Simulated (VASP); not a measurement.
# V3F (Pm-3m) in VASP: notebook

V3F is run at these levels: PBE; tasks: single point, relaxation of cell and atoms.

Everything below comes from runs of VASP 6.6.1. Logs are shortened: lines on timing, memory, paths and dates and some standing lists are left out, and cuts for length are marked.

**1. The cell of the first run**

Symmetry: Pm-3m, No. 221, cubic system. Conventional cell: a = 3.717 Å, b = 3.717 Å, c = 3.717 Å, α = 90.00°, β = 90.00°, γ = 90.00°. V (site symmetry 4/mmm) has 8 V at 2.63 Å and 4 F at 2.63 Å within 3.5 Å. F (site symmetry m-3m) has 12 V at 2.63 Å within 3.5 Å.

**2. Single point, PBE**

Contents of INCAR:

```
ALGO = Normal ; EDIFF = 1E-7
ENCUT = 520 ; GGA = PE
ISIF = 2 ; ISMEAR = 0
LASPH = T ; LCHARG = T
LELF = T ; LREAL = F
LVHAR = T ; LWAVE = F
NBANDS = 31 ; NELM = 80
PREC = Accurate ; SIGMA = 0.1
```

Contents of KPOINTS:

```
k-points
0
Gamma
  12 12 12
```

Contents of POSCAR:

```
V3F
1.0
    3.7170812802      0.0000000000      0.0000000000
    0.0000000000      3.7170812802      0.0000000000
    0.0000000000      0.0000000000      3.7170812802
V F
3 1
Direct
    0.0000000000      0.5000000000      0.5000000000
    0.5000000000      0.0000000000      0.5000000000
    0.5000000000      0.5000000000      0.0000000000
    0.0000000000      0.0000000000      0.0000000000
```

Potentials or basis: VASP PAW PBE potentials, release 64 (V_sv, F).

Command:

```sh
> cat potpaw_PBE.64/V_sv/POTCAR potpaw_PBE.64/F/POTCAR > POTCAR
> mpirun -np 1 vasp_std > vasp.out
```

OUTCAR:

```text
EDIFF = 1E-7
   ENCUT = 520
   GGA = PE
   ISIF = 2
   ISMEAR = 0
   LASPH = T
   LREAL = F
   NELM = 80
   PREC = Accurate

 ion  position               nearest neighbor table
   1  0.000  0.500  0.500-   2 2.63   3 2.63   3 2.63   2 2.63   2 2.63   3 2.63   3 2.63   2 2.63

   2  0.500  0.000  0.500-   1 2.63   3 2.63   3 2.63   1 2.63   3 2.63   3 2.63   1 2.63   1 2.63

   3  0.500  0.500  0.000-   1 2.63   2 2.63   1 2.63   2 2.63   2 2.63   2 2.63   1 2.63   1 2.63

   4  0.000  0.000  0.000-

  LATTYP: Found a simple cubic cell.
 ALAT       =     3.7170812802

  Lattice vectors:

 A1 = (   3.7170812802,   0.0000000000,   0.0000000000)
 A2 = (   0.0000000000,   3.7170812802,   0.0000000000)
 A3 = (   0.0000000000,   0.0000000000,   3.7170812802)

Analysis of symmetry for initial positions (statically):
=====================================================================
 Subroutine PRICEL returns:
 Original cell was already a primitive cell.

 Routine SETGRP: Setting up the symmetry group for a
 simple cubic supercell.

 Subroutine GETGRP returns: Found 48 space group operations
 (whereof 48 operations were pure point group operations)
 out of a pool of 48 trial point group operations.

The static configuration has the point symmetry O_h .

Analysis of symmetry for dynamics (positions and initial velocities):
=====================================================================
 Subroutine PRICEL returns:
 Original cell was already a primitive cell.

 Routine SETGRP: Setting up the symmetry group for a
 simple cubic supercell.

 Subroutine GETGRP returns: Found 48 space group operations
 (whereof 48 operations were pure point group operations)
 out of a pool of 48 trial point group operations.

The dynamic configuration has the point symmetry O_h .

 Subroutine INISYM returns: Found 48 space group operations
 (whereof 48 operations are pure point group operations),
 and found     1 'primitive' translations

----------------------------------------------------------------------------------------

                                     Primitive cell

  volume of cell :      51.3578

  direct lattice vectors                    reciprocal lattice vectors
     3.717081280  0.000000000  0.000000000     0.269028284  0.000000000  0.000000000
     0.000000000  3.717081280  0.000000000     0.000000000  0.269028284  0.000000000
     0.000000000  0.000000000  3.717081280     0.000000000  0.000000000  0.269028284

  length of vectors
     3.717081280  3.717081280  3.717081280     0.269028284  0.269028284  0.269028284

  position of ions in fractional coordinates (direct lattice)
     0.000000000  0.500000000  0.500000000
     0.500000000  0.000000000  0.500000000
     0.500000000  0.500000000  0.000000000
     0.000000000  0.000000000  0.000000000

  ion indices of the primitive-cell ions
   primitive index   ion index
                 1           1
                 2           2
                 3           3
                 4           4

----------------------------------------------------------------------------------------

 KPOINTS: k-points

Automatic generation of k-mesh.
 Grid dimensions read from file:
 generate k-points for:   12   12   12

 Generating k-lattice:

  Cartesian coordinates                     Fractional coordinates (reciprocal lattice)
     0.022419024  0.000000000  0.000000000     0.083333333  0.000000000  0.000000000
     0.000000000  0.022419024  0.000000000     0.000000000  0.083333333  0.000000000
     0.000000000  0.000000000  0.022419024     0.000000000  0.000000000  0.083333333

  Length of vectors
     0.022419024  0.022419024  0.022419024

  Shift w.r.t. Gamma in fractional coordinates (k-lattice)
     0.000000000  0.000000000  0.000000000

 Subroutine IBZKPT returns following result:
 ===========================================

 Found     84 irreducible k-points:

 Following reciprocal coordinates:
            Coordinates               Weight
  0.000000  0.000000  0.000000      1.000000
  0.083333  0.000000  0.000000      6.000000
  0.166667  0.000000  0.000000      6.000000
  0.250000  0.000000  0.000000      6.000000
  0.333333  0.000000  0.000000      6.000000
  0.416667  0.000000  0.000000      6.000000
[... 16 lines left out ...]
  0.333333  0.333333  0.000000     12.000000
  0.416667  0.333333  0.000000     24.000000
 [... further k-points ...]
   k-points           NKPTS =     84   k-points in BZ     NKDIM =     84   number of bands    NBANDS=     31
   number of dos      NEDOS =    301   number of ions     NIONS =      4
   total plane-waves  NPLWV =  21952
   dimension x,y,z NGX =    28 NGY =   28 NGZ =   28
   dimension x,y,z NGXF=    56 NGYF=   56 NGZF=   56
   ions per type =               3   1
   NGX,Y,Z   is equivalent  to a cutoff of  12.52, 12.52, 12.52 a.u.
   NGXF,Y,Z  is equivalent  to a cutoff of  25.05, 25.05, 25.05 a.u.
 SYSTEM =  unknown system
   PREC   = accura    normal or accurate (medium, high low for compatibility)
   ISTART =      0    job   : 0-new  1-cont  2-samecut
   ICHARG =      2    charge: 1-file 2-atom 10-const
   ISPIN  =      1    spin polarized calculation?
   LNONCOLLINEAR =      F non collinear calculations
   LSORBIT =      F    spin-orbit coupling
   LASPH  =      T    aspherical Exc in radial PAW
   ENCUT  =  520.0 eV  38.22 Ry    6.18 a.u.   6.91  6.91  6.91*2*pi/ulx,y,z
   NELM   =     80;   NELMIN=  2; NELMDL= -5     # of ELM steps
   EDIFF  = 0.1E-06   stopping-criterion for ELM
   LREAL  =      F    real-space projection
   EDIFFG = 0.1E-05   stopping-criterion for IOM
   NSW    =      0    number of steps for IOM
   IBRION =     -1    ionic relax: 0-MD 1-quasi-New 2-CG
   NFREE  =      0    steps in history (QN), initial steepest desc. (CG)
   ISIF   =      2    stress and relaxation
   ISYM   =      2    0-nonsym 1-usesym 2-fastsym
   POTIM  = 0.5000    time-step for ionic-motion
   TEBEG  =    0.0;   TEEND  =   0.0 temperature during run
   PSTRESS=    0.0 pullay stress
   NELECT =      46.0000    total number of electrons
   NUPDOWN=      -1.0000    fix difference up-down
   EMIN   =  10.00;   EMAX   =-10.00  energy-range for DOS
   EFERMI =   0.00;   METHOD = LEGACY
   ISMEAR =     0;   SIGMA  =   0.10  broadening in eV -4-tet -1-fermi 0-gaus
   EFERMI_NEDOS =   21; number of points for ismear=-14 and -15
   IALGO  =     38    algorithm
   IMIX   =      4    mixing-type and parameters
     AMIX     =   0.40;   BMIX     =  1.00
     AMIX_MAG =   1.60;   BMIX_MAG =  1.00
  volume/ion in A,a.u.               =      12.84        86.64
  Fermi-wavevector in a.u.,A,eV,Ry     =   1.578067  2.982114 33.882518  2.490295
  Thomas-Fermi vector in A             =   2.678654
   LORBIT       =      0    0 simple, 1 ext, 2 COOP (PROOUT), +10 PAW based schemes
   GGA     = PE    functional components
   LHFCALC =     F    Hartree Fock is set to
   AEXX    =    0.0000 exact exchange contribution
   IVDW    =     0    specifies the selected vdW correction
   LEPSILON=     F    determine dielectric tensor
   LRPA    =     F    only Hartree local field effects (RPA)
 non-spin polarized calculation
 Gauss-broadening in eV      SIGMA  =   0.10
  energy-cutoff  :      520.00
  volume of cell :       51.36
 maximum number of plane-waves:      1409
 NGX is ok and might be reduce to    28

 number of electron      46.0000001 magnetization

 Free energy of the ion-electron system (eV)
  ---------------------------------------------------
  ext. energy  EPLUGINS =         0.00000000
  ---------------------------------------------------
  free energy    TOTEN  =       -27.89232017 eV

  energy without entropy =      -27.87864639  energy(sigma->0) =      -27.88548328

 E-fermi :   8.6993     XC(G=0): -12.2754

 val. band max:        8.6947287300   @ k =   0.3333   0.3333   0.0833
 cond. band min:       8.7040891085   @ k =   0.5000   0.2500   0.0000
 fundamental gap:      0.0093603785
 Fermi energy:         8.6993185311

 k-point     1 :       0.0000    0.0000    0.0000
  band No.  band energies     occupation
      1     -55.3259      2.00000
      2     -55.1047      2.00000
      3     -55.1047      2.00000
      4     -29.4256      2.00000
      5     -29.4256      2.00000
      6     -29.4256      2.00000
[... 23 lines left out ...]
     30      12.3288      0.00000
     31      12.3288      0.00000

 k-point     2 :       0.0833    0.0000    0.0000
  band No.  band energies     occupation
      1     -55.3226      2.00000
      2     -55.1081      2.00000
      3     -55.1047      2.00000
      4     -29.4188      2.00000
      5     -29.4188      2.00000
      6     -29.4156      2.00000
[... 23 lines left out ...]
     30      12.0581      0.00000
     31      12.0581      0.00000

 k-point     3 :       0.1667    0.0000    0.0000
  band No.  band energies     occupation
      1     -55.3128      2.00000
      2     -55.1178      2.00000
      3     -55.1045      2.00000
      4     -29.3993      2.00000
      5     -29.3993      2.00000
      6     -29.3861      2.00000
[... 23 lines left out ...]
     30      11.4727      0.00000
     31      11.6650      0.00000

 k-point     4 :       0.2500    0.0000    0.0000
  band No.  band energies     occupation
      1     -55.2977      2.00000
      2     -55.1329      2.00000
      3     -55.1044      2.00000
      4     -29.3697      2.00000
      5     -29.3697      2.00000
      6     -29.3386      2.00000
[... 635 lines left out ...]
     30      10.6862      0.00000
     31      11.0430      0.00000

 k-point    23 :       0.3333    0.3333    0.0000
  band No.  band energies     occupation
      1     -55.2402      2.00000
      2     -55.1594      2.00000
      3     -55.1339      2.00000
      4     -29.3896      2.00000
      5     -29.2536      2.00000
      6     -29.2328      2.00000
[... 23 lines left out ...]
     30      10.6267      0.00000
     31      10.8797      0.00000

 k-point    24 :       0.4167    0.3333    0.0000
  band No.  band energies     occupation
      1     -55.2238      2.00000
      2     -55.1701      2.00000
      3     -55.1393      2.00000
      4     -29.3755      2.00000
      5     -29.3022      2.00000
      6     -29.1935      2.00000
[... 23 lines left out ...]
     30      10.7108      0.00000
     31      10.8313      0.00000

 [... further k-points ...]

------------------------ aborting loop because EDIFF is reached ----------------------------------------

  FORCE on cell =-STRESS in cart. coord.  units (eV):
  Direction    XX          YY          ZZ          XY          YZ          ZX
  --------------------------------------------------------------------------------------
  -------------------------------------------------------------------------------------
  Total        0.0136144      0.0136144      0.0136144      0.0000000      0.0000000     -0.0000000
  in kB        0.4247194      0.4247194      0.4247194      0.0000000      0.0000000     -0.0000000
  external PRESSURE =       0.4247194 kB  Pullay stress =       0.0000000 kB

 VOLUME and BASIS-vectors are now :
 -----------------------------------------------------------------------------
  energy-cutoff  :      520.00
  volume of cell :       51.36
      direct lattice vectors                 reciprocal lattice vectors
     3.717081280  0.000000000  0.000000000     0.269028284  0.000000000  0.000000000
     0.000000000  3.717081280  0.000000000     0.000000000  0.269028284  0.000000000
     0.000000000  0.000000000  3.717081280     0.000000000  0.000000000  0.269028284

 POSITION                                       TOTAL-FORCE (eV/Angst)
 -----------------------------------------------------------------------------------
      0.00000      1.85854      1.85854         0.000000      0.000000      0.000000
      1.85854      0.00000      1.85854         0.000000      0.000000      0.000000
      1.85854      1.85854      0.00000         0.000000      0.000000      0.000000
      0.00000      0.00000      0.00000         0.000000      0.000000      0.000000
 -----------------------------------------------------------------------------------
    total drift:                                0.000000      0.000000      0.000000

  FREE ENERGIE OF THE ION-ELECTRON SYSTEM (eV)
  ---------------------------------------------------
  free  energy   TOTEN  =       -27.8923201673 eV

  energy  without entropy=      -27.8786463864  energy(sigma->0) =      -27.88548328
```

Run time: 53 s. Hardware: 1 thread of Intel Xeon 6975P-C (Granite Rapids), shared host; peak memory 0.23 GiB.

Results:

```yaml
Free_energy: -27.8923 eV
Pressure: 0.0 GPa
Band_gap_on_the_k_mesh: zero (bands 23 and 24 overlap by 0.22 eV)
```

Caveat: the run has no spin polarisation. With open d or f shells a metallic result of PBE can be an artefact of self-interaction; +U or a hybrid may open a gap.

**3. Relaxation of cell and atoms, PBE**

This run uses another cell than the first one, of 12.05 Å³/atom.

Contents of INCAR:

```
PREC = Accurate
ENCUT = 600
EDIFF = 1E-6
ISMEAR = 0
SIGMA = 0.1
LREAL = F
LASPH = T
NELM = 80
ALGO = Normal
ISIF = 3
LWAVE = F
LCHARG = F
GGA = PE
IBRION = 2
NSW = 90
EDIFFG = -0.04
```

Contents of KPOINTS:

```
Automatic mesh
0
Gamma
  6 6 6
```

Contents of POSCAR:

```
V3F
1.0
    3.6391075506      0.0000000000      0.0000000000
    0.0000000000      3.6391075506      0.0000000000
    0.0000000000      0.0000000000      3.6391075506
V F
3 1
Direct
    0.0000000000      0.5000000000      0.5000000000
    0.5000000000      0.0000000000      0.5000000000
    0.5000000000      0.5000000000      0.0000000000
    0.0000000000      0.0000000000      0.0000000000
```

Potentials or basis: VASP PAW PBE potentials, release 64 (V_sv, F).

Command:

```sh
> cat potpaw_PBE.64/V_sv/POTCAR potpaw_PBE.64/F/POTCAR > POTCAR
> mpirun -np 1 vasp_std > vasp.out
```

Wall time 38 s (1 thread of Intel Xeon 6975P-C (Granite Rapids), shared host); peak memory 0.18 GiB.

The run converged. Its results:

```yaml
Free_energy: -27.8738 eV
Relaxed_volume: 12.87 Å³/atom
Relaxed_cell: a = 3.720 Å, b = 3.720 Å, c = 3.720 Å, α = 90.00°, β = 90.00°, γ = 90.00°
Space_group_after_relaxing_to_0.1_Å: Pm-3m (No. 221)
Energy_gained_by_relaxing: 24.8 meV/atom
Ionic_steps: 3
Pressure_after_relaxing: 0.0 GPa
Band_gap_on_the_k_mesh: zero (bands 23 and 24 overlap by 0.22 eV)
```

Step by step:
```csv
step,energy change (eV),largest force (eV/Å),pressure (GPa),volume (Å³)
1,0.0000,0.0000,10.21,48.19
2,-0.0597,0.0000,-5.42,53.75
3,-0.0992,0.0000,-0.03,51.49
```

Final structure:
```
V F
1.0
     3.72025    0.00000    0.00000
     0.00000    3.72025    0.00000
     0.00000    0.00000    3.72025
V F
3 1
Cartesian
  0.0000 1.8601 1.8601
  1.8601 0.0000 1.8601
  1.8601 1.8601 0.0000
  0.0000 0.0000 0.0000
```

Levels at points of the mesh, in eV from the Fermi level:
| k point | band 21 | band 22 | band 23 | band 24 | band 25 | band 26 |
| --- | --- | --- | --- | --- | --- | --- |
| (0.00, 0.00, 0.00) | -1.99 | -1.99 | -1.99 | 1.45 | 1.45 | 1.45 |
| (0.50, 0.00, 0.00) | -0.63 | -0.05 | -0.05 | -0.04 | -0.04 | 0.82 |
| (0.50, 0.50, 0.00) | 0.04 | 0.14 | 0.14 | 0.31 | 0.31 | 0.70 |
| (0.50, 0.50, 0.50) | -0.05 | -0.05 | -0.05 | 1.06 | 1.36 | 1.36 |

Caveat: the run has no spin polarisation. With open d or f shells a metallic result of PBE can be an artefact of self-interaction; +U or a hybrid may open a gap.

**4. Relaxation of cell and atoms, PBE**

Contents of INCAR:

```
PREC     = Accurate       # precision mode
ENCUT    = 600            # plane-wave cutoff, eV
EDIFF    = 1E-6           # SCF threshold, eV
ISMEAR   = 0              # smearing method
SIGMA    = 0.1            # smearing width, eV
LREAL    = F              # projectors in reciprocal space
LASPH    = T              # aspherical terms in the spheres
NELM     = 80             # most SCF steps
ALGO     = Normal         # electronic algorithm
ISIF     = 3              # what is computed and relaxed
LWAVE    = F              # write WAVECAR
LCHARG   = F              # write CHGCAR
GGA      = PE             # functional
IBRION   = 2              # ionic algorithm
NSW      = 100            # ionic steps
EDIFFG   = -0.01          # ionic threshold
```

Contents of KPOINTS:

```
regular mesh
0
Gamma
  12 12 12
```

Contents of POSCAR:

```
V3F
1.0
    3.7158414505      0.0000000000      0.0000000000
    0.0000000000      3.7158414505      0.0000000000
    0.0000000000      0.0000000000      3.7158414505
V F
3 1
Direct
    0.0000000000      0.5000000000      0.5000000000
    0.5000000000      0.0000000000      0.5000000000
    0.5000000000      0.5000000000      0.0000000000
    0.0000000000      0.0000000000      0.0000000000
```

Command:

```sh
> cat potpaw_PBE.64/V_sv/POTCAR potpaw_PBE.64/F/POTCAR > POTCAR
> mpirun -np 1 vasp_std > vasp.out
```

It took 64 s on 1 thread of Intel Xeon 6975P-C (Granite Rapids), shared host; peak memory 0.25 GiB.

The run converged. Its results:

- Free energy: -27.8933 eV
- Pressure after relaxing: 0.1 GPa
- Band gap on the k mesh: zero (bands 23 and 24 overlap by 0.22 eV)

Final structure:
```
CELL_PARAMETERS angstrom
3.71584 0.00000 0.00000
0.00000 3.71584 0.00000
0.00000 0.00000 3.71584
ATOMIC_POSITIONS crystal
V 0.00000 0.50000 0.50000
V 0.50000 0.00000 0.50000
V 0.50000 0.50000 0.00000
F 0.00000 0.00000 0.00000
```

Levels at points of the mesh, in eV from the Fermi level:
| k point | band 21 | band 22 | band 23 | band 24 | band 25 | band 26 |
| --- | --- | --- | --- | --- | --- | --- |
| (0.00, 0.00, 0.00) | -2.02 | -2.02 | -2.02 | 1.44 | 1.44 | 1.44 |
| (0.50, 0.00, 0.00) | -0.66 | -0.07 | -0.07 | -0.06 | -0.06 | 0.80 |
| (0.50, 0.50, 0.00) | 0.02 | 0.13 | 0.13 | 0.29 | 0.29 | 0.68 |
| (0.50, 0.50, 0.50) | -0.07 | -0.07 | -0.07 | 1.06 | 1.34 | 1.34 |

Caveat: the relaxation stopped at its first step, so nothing moved; the run has no spin polarisation.

**5. The runs side by side**

```csv
task,cell,k mesh,cutoff (eV),gap on the mesh (eV),pressure (GPa)
single point,"a = 3.717 Å, 4 atoms",12 × 12 × 12,520,none,0.0
relaxation of cell and atoms,"relaxed from a = 3.639 Å, 4 atoms",6 × 6 × 6,600,none,0.0
relaxation of cell and atoms,"relaxed from a = 3.716 Å, 4 atoms",12 × 12 × 12,600,none,0.1
```

Alike in all rows: level PBE; potentials or basis VASP PAW PBE potentials, release 64 (V_sv, F); no spin polarisation; smearing gaussian 0.1 eV.

Caveats: the run has no spin polarisation; the relaxation stopped at its first step, so nothing moved (at least some runs).

Absolute energies hang on the potentials; compare differences alone.

The gap in the log of VASP goes by the Fermi energy; the results here count the filled bands.